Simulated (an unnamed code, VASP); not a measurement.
## MgCd2O3 in VASP and in the unnamed code

```
CELL_PARAMETERS angstrom
-1.64259 1.64259 6.92364
1.64259 -1.64259 6.92364
1.64259 1.64259 -6.92364
ATOMIC_POSITIONS crystal
Mg 0.50000 0.50000 0.00000
Cd 0.83460 0.83460 0.00000
Cd 0.16540 0.16540 0.00000
O 0.00000 0.00000 0.00000
O 0.65619 0.65619 0.00000
O 0.34381 0.34381 0.00000
```

Alike in both runs: functional PBE; k mesh 16 × 16 × 16; occupations gaussian, width 0.01 eV; no spin polarisation.

The unnamed code relaxed the structure, and its values are those at the end. VASP's run is a single point on that final structure, the one shown.

|  | VASP | unnamed code |
| --- | --- | --- |
| version | VASP 6.6.1 | unnamed code |
| potentials or method | VASP PAW PBE potentials, release 64 (Mg, Cd, O) | scalar-relativistic, plane waves, PAW |
| plane-wave cutoff (eV) | 520 | 420 |
| valence electrons in the cell | 44 | 68 |

|  | VASP | unnamed code | unnamed code less VASP |
| --- | --- | --- | --- |
| gap on the k mesh at the Fermi level (eV) | 0.28 | 0.30 | +0.025 |
| least direct gap on the mesh (eV) | 1.16 | 1.19 | +0.033 |
| pressure (GPa) | 0.9 | 0.0 | -0.89 |
| rms of the force components (eV/Å) | 0.020 | 0.002 | -0.0171 |

The functional is the same, so the differences come from potentials, cutoffs and numerics. VASP's potentials hold 44 valence electrons a cell and the unnamed code's 68, so a difference there can come from the potentials and not from the codes.

Run times:

- unnamed code: 116 s of wall time on 1 thread of an Intel Xeon at 2.7 GHz, started by `dft run input.yaml --threads 1 --pin off --max-ram 2560MiB --backend cpu --events-out ev --progress --plain --runs-dir out`.

Each time is that of a single run on a shared host, so it is rough. The unnamed code's time covers its whole relaxation, of 2 steps. The unnamed code was a development build.
